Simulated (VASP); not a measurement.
# Au (Fm-3m) in VASP: notebook

The runs below take Au through relaxation of cell and atoms, single point, with PBEsol+D3(BJ).

Program: VASP 6.6.1. These are calculated values, not measurements. Logs are shortened: lines on timing, memory, paths and dates and some standing lists are left out, and cuts for length are marked.

## Step 1: The cell of the first run

Symmetry: Fm-3m, No. 225, cubic system. The conventional cell has a = 4.080 Å, b = 4.080 Å, c = 4.080 Å, α = 90.00°, β = 90.00°, γ = 90.00°. Au (site symmetry m-3m) has 12 Au at 2.88 Å within 3.8 Å.

## Step 2: Relaxation of cell and atoms, PBEsol+D3(BJ)

INCAR reads:

```
  PREC = Accurate
  ENCUT = 500
  EDIFF = 1E-7
  ISMEAR = 0
  SIGMA = 0.1
  LREAL = F
  LASPH = T
  NELM = 120
  ALGO = Normal
  ISIF = 3
  LWAVE = F
  LCHARG = F
  GGA = PS
  IVDW = 12
  IBRION = 2
  NSW = 100
  EDIFFG = -0.002
  GGA_COMPAT = F
  NELMIN = 4
```

KPOINTS reads:

```
regular mesh
0
Gamma
  18 18 18
```

POSCAR reads:

```
Au
1.0
    0.0000000000      2.0400000000      2.0400000000
    2.0400000000      0.0000000000      2.0400000000
    2.0400000000      2.0400000000      0.0000000000
Au
1
Direct
    0.0000000000      0.0000000000      0.0000000000
```

Potentials or basis: VASP PAW PBE potentials, release 64 (Au).

The run is started by

```
cat potpaw_PBE.64/Au/POTCAR > POTCAR
mpirun -np 1 vasp_std > vasp.out
```

OUTCAR:

```text
PREC = Accurate
   ENCUT = 500
   EDIFF = 1E-7
   ISMEAR = 0
   LREAL = F
   LASPH = T
   NELM = 120
   ISIF = 3
   GGA = PS
   IVDW = 12
   IBRION = 2
   NSW = 100
   EDIFFG = -0.002
   NELMIN = 4
 IVDW          = 12

 ion  position               nearest neighbor table
   1  0.000  0.000  0.000-

  LATTYP: Found a face centered cubic cell.
 ALAT       =     4.0800000000

  Lattice vectors:

 A1 = (   0.0000000000,   2.0400000000,   2.0400000000)
 A2 = (   2.0400000000,   0.0000000000,   2.0400000000)
 A3 = (   2.0400000000,   2.0400000000,   0.0000000000)

Analysis of symmetry for initial positions (statically):
=====================================================================
 Subroutine PRICEL returns:
 Original cell was already a primitive cell.

 Routine SETGRP: Setting up the symmetry group for a
 face centered cubic supercell.

 Subroutine GETGRP returns: Found 48 space group operations
 (whereof 48 operations were pure point group operations)
 out of a pool of 48 trial point group operations.

The static configuration has the point symmetry O_h .

Analysis of symmetry for dynamics (positions and initial velocities):
=====================================================================
 Subroutine PRICEL returns:
 Original cell was already a primitive cell.

 Routine SETGRP: Setting up the symmetry group for a
 face centered cubic supercell.

 Subroutine GETGRP returns: Found 48 space group operations
 (whereof 48 operations were pure point group operations)
 out of a pool of 48 trial point group operations.

The dynamic configuration has the point symmetry O_h .

 Subroutine INISYM returns: Found 48 space group operations
 (whereof 48 operations are pure point group operations),
 and found     1 'primitive' translations

----------------------------------------------------------------------------------------

                                     Primitive cell

  volume of cell :      16.9793

  direct lattice vectors                    reciprocal lattice vectors
     0.000000000  2.040000000  2.040000000    -0.245098039  0.245098039  0.245098039
     2.040000000  0.000000000  2.040000000     0.245098039 -0.245098039  0.245098039
     2.040000000  2.040000000  0.000000000     0.245098039  0.245098039 -0.245098039

  length of vectors
     2.884995667  2.884995667  2.884995667     0.424522257  0.424522257  0.424522257

  position of ions in fractional coordinates (direct lattice)
[... 71 lines left out ...]
   ISPIN  =      1    spin polarized calculation?
   LNONCOLLINEAR =      F non collinear calculations
   LSORBIT =      F    spin-orbit coupling
   LASPH  =      T    aspherical Exc in radial PAW
   ENCUT  =  500.0 eV  36.75 Ry    6.06 a.u.   5.26  5.26  5.26*2*pi/ulx,y,z
   NELM   =    120;   NELMIN=  4; NELMDL= -5     # of ELM steps
   EDIFF  = 0.1E-06   stopping-criterion for ELM
   LREAL  =      F    real-space projection
   EDIFFG = -.2E-02   stopping-criterion for IOM
   NSW    =    100    number of steps for IOM
   IBRION =      2    ionic relax: 0-MD 1-quasi-New 2-CG
   NFREE  =      1    steps in history (QN), initial steepest desc. (CG)
   ISIF   =      3    stress and relaxation
   ISYM   =      2    0-nonsym 1-usesym 2-fastsym
   POTIM  = 0.5000    time-step for ionic-motion
   TEBEG  =    0.0;   TEEND  =   0.0 temperature during run
   PSTRESS=    0.0 pullay stress
   NELECT =      11.0000    total number of electrons
   NUPDOWN=      -1.0000    fix difference up-down
   EMIN   =  10.00;   EMAX   =-10.00  energy-range for DOS
   EFERMI =   0.00;   METHOD = LEGACY
   ISMEAR =     0;   SIGMA  =   0.10  broadening in eV -4-tet -1-fermi 0-gaus
   EFERMI_NEDOS =   21; number of points for ismear=-14 and -15
   IALGO  =     38    algorithm
   IMIX   =      4    mixing-type and parameters
     AMIX     =   0.40;   BMIX     =  1.00
     AMIX_MAG =   1.60;   BMIX_MAG =  1.00
  volume/ion in A,a.u.               =      16.98       114.58
  Fermi-wavevector in a.u.,A,eV,Ry     =   1.416551  2.676893 27.301680  2.006617
  Thomas-Fermi vector in A             =   2.537874
   LORBIT       =      0    0 simple, 1 ext, 2 COOP (PROOUT), +10 PAW based schemes
   GGA     = PS    functional components
   LHFCALC =     F    Hartree Fock is set to
   AEXX    =    0.0000 exact exchange contribution
   IVDW    =    12    specifies the selected vdW correction
   LEPSILON=     F    determine dielectric tensor
   LRPA    =     F    only Hartree local field effects (RPA)
 conjugate gradient relaxation of ions
 non-spin polarized calculation
 Gauss-broadening in eV      SIGMA  =   0.10
  energy-cutoff  :      500.00
  volume of cell :       16.98
 maximum number of plane-waves:       444
 NGX is ok and might be reduce to    24

--------------------------------------- Ionic step        1  -------------------------------------------

 number of electron      11.0000000 magnetization

 Free energy of the ion-electron system (eV)
  ---------------------------------------------------
  ext. energy  EPLUGINS =         0.00000000
  ---------------------------------------------------
  free energy    TOTEN  =        -3.92506538 eV

  energy without entropy =       -3.92363670  energy(sigma->0) =       -3.92435104

------------------------ aborting loop because EDIFF is reached ----------------------------------------

 Edisp (eV)   -0.63391

 E8    (eV) :    -0.4284
[... 30 lines left out ...]
--------------------------------------- Ionic step        2  -------------------------------------------

 number of electron      11.0000001 magnetization

 E-fermi :  10.9917     XC(G=0): -13.4575

 val. band max:       10.9718595462   @ k =   0.5000   0.3333   0.1667
 cond. band min:      11.0370786174   @ k =   0.5000   0.2778   0.1111
 fundamental gap:      0.0652190712
 Fermi energy:        10.9917494753

 k-point     1 :       0.0000    0.0000    0.0000
  band No.  band energies     occupation
      1      -0.0201      2.00000
      2       5.7337      2.00000
      3       5.7337      2.00000
      4       5.7337      2.00000
      5       7.5429      2.00000
      6       7.5429      2.00000
      7      25.2868      0.00000
      8      29.8375      0.00000
      9      29.8375      0.00000
[... 353 lines left out ...]
--------------------------------------- Ionic step        4  -------------------------------------------

 number of electron      10.9999999 magnetization

 Free energy of the ion-electron system (eV)
  ---------------------------------------------------
  ext. energy  EPLUGINS =         0.00000000
  ---------------------------------------------------
  free energy    TOTEN  =        -3.91401163 eV

  energy without entropy =       -3.91253551  energy(sigma->0) =       -3.91327357

 E-fermi :   9.8862     XC(G=0): -13.1008

 val. band max:        9.8696484161   @ k =   0.5000   0.1667   0.0556
 cond. band min:       9.9060543971   @ k =   0.5000   0.2778   0.1111
 fundamental gap:      0.0364059810
 Fermi energy:         9.8862423569

 k-point     1 :       0.0000    0.0000    0.0000
  band No.  band energies     occupation
      1      -0.4161      2.00000
      2       5.0193      2.00000
      3       5.0193      2.00000
      4       5.0193      2.00000
      5       6.6503      2.00000
      6       6.6503      2.00000
      7      24.3427      0.00000
      8      28.5476      0.00000
      9      28.5476      0.00000
[... 308 lines left out ...]
  FREE ENERGIE OF THE ION-ELECTRON SYSTEM (eV)
  ---------------------------------------------------
  free  energy   TOTEN  =        -4.5694300708 eV

  energy  without entropy=       -4.5679539573  energy(sigma->0) =       -4.56869201

 reached required accuracy - stopping structural energy minimisation
```

CONTCAR:

```text
Au
   1.00000000000000
    -0.0000000000000000    2.0178757986372182    2.0178757986372182
     2.0178757986372182   -0.0000000000000000    2.0178757986372182
     2.0178757986372182    2.0178757986372182   -0.0000000000000000
  Au
     1
Direct
     0.0000000000000000    0.0000000000000000    0.0000000000000000

  0.00000000E+00  0.00000000E+00  0.00000000E+00
```

Wall time 45 s (1 thread of Intel Xeon (Emerald Rapids), shared host); peak memory 0.18 GiB.

What came out:

```
Free energy                           : -4.5694 eV
Relaxed volume                        : 16.43 Å³/atom
Relaxed cell                          : a = 2.854 Å, b = 2.854 Å, c = 2.854 Å, α = 60.00°, β = 60.00°, γ = 60.00°
Space group after relaxing (to 0.1 Å) : Fm-3m (No. 225)
Energy gained by relaxing             : 10.5 meV/atom
Ionic steps                           : 4
Pressure after relaxing               : 0.0 GPa
Band gap on the k mesh                : zero (an odd number of electrons rules out a gap without spin polarisation)
Dispersion energy per atom            : -0.655 eV
```

Step by step:
```tsv
step	energy change (eV)	largest force (eV/Å)	pressure (GPa)	volume (Å³)
1	0.0000	0.0000	-5.91	16.98
2	0.0285	0.0000	14.07	15.49
3	-0.0105	0.0000	-0.12	16.44
4	-0.0105	0.0000	0.02	16.43
```

Final structure:
```
Au
1.0
     0.00000    2.01788    2.01788
     2.01788    0.00000    2.01788
     2.01788    2.01788    0.00000
Au
1
Direct
  0.00000 0.00000 0.00000
```

Caveat: the PAW data sets were made with another functional, which shifts forces and pressure a little; spin-orbit coupling is left out, which moves the levels of the heavy elements.

## Step 3: Single point, PBEsol+D3(BJ)

This run uses another cell than the first one, of 16.46 Å³/atom.

INCAR reads:

```
PREC     = Accurate       # precision mode
ENCUT    = 500            # plane-wave cutoff, eV
EDIFF    = 1E-6           # SCF threshold, eV
ISMEAR   = 0              # smearing method
SIGMA    = 0.1            # smearing width, eV
LREAL    = F              # projectors in reciprocal space
LASPH    = T              # aspherical terms in the spheres
NELM     = 120            # most SCF steps
ALGO     = Normal         # electronic algorithm
ISIF     = 2              # what is computed and relaxed
LWAVE    = F              # write WAVECAR
LCHARG   = F              # write CHGCAR
GGA      = PS             # functional
IVDW     = 12             # dispersion correction
NBANDS   = 12             # bands
GGA_COMPAT= F
```

KPOINTS reads:

```
Automatic mesh
0
Gamma
  18 18 18
```

POSCAR reads:

```
Au
1.0
    0.0000000000      2.0189668928      2.0189668928
    2.0189668928      0.0000000000      2.0189668928
    2.0189668928      2.0189668928      0.0000000000
Au
1
Direct
    0.0000000000      0.0000000000      0.0000000000
```

Potentials or basis: VASP PAW PBE potentials, release 64 (Au).

The run is started by

```
cat potpaw_PBE.64/Au/POTCAR > POTCAR
mpirun -np 1 vasp_std > vasp.out
```

Run time: 23 s. Hardware: 1 thread of Intel Xeon 8481C, shared host; peak memory 0.18 GiB.

Results (log left out):

* Free energy: -4.5690 eV
* Pressure: -0.3 GPa
* Band gap on the k mesh: zero (an odd number of electrons rules out a gap without spin polarisation)
* Dispersion energy per atom: -0.654 eV

Levels at points of the mesh, in eV from the Fermi level:
```
           k point  band 2  band 3  band 4  band 5  band 6  band 7  band 8  band 9  band 10  band 11
(0.00, 0.00, 0.00)   -4.86   -4.86   -4.86   -3.23   -3.23   14.46   18.66   18.66    18.66    23.64
(0.50, 0.00, 0.00)   -4.90   -4.90   -1.95   -1.95   -1.18    3.26   13.91   17.36    17.36    25.44
(0.50, 0.50, 0.00)   -7.05   -1.99   -1.61   -1.61    0.87    6.05   10.07   10.07    17.56    20.29
```

Caveat: the PAW data sets were made with another functional, which shifts forces and pressure a little; spin-orbit coupling is left out, which moves the levels of the heavy elements.

The gap in the log of VASP goes by the Fermi energy; the results here count the filled bands.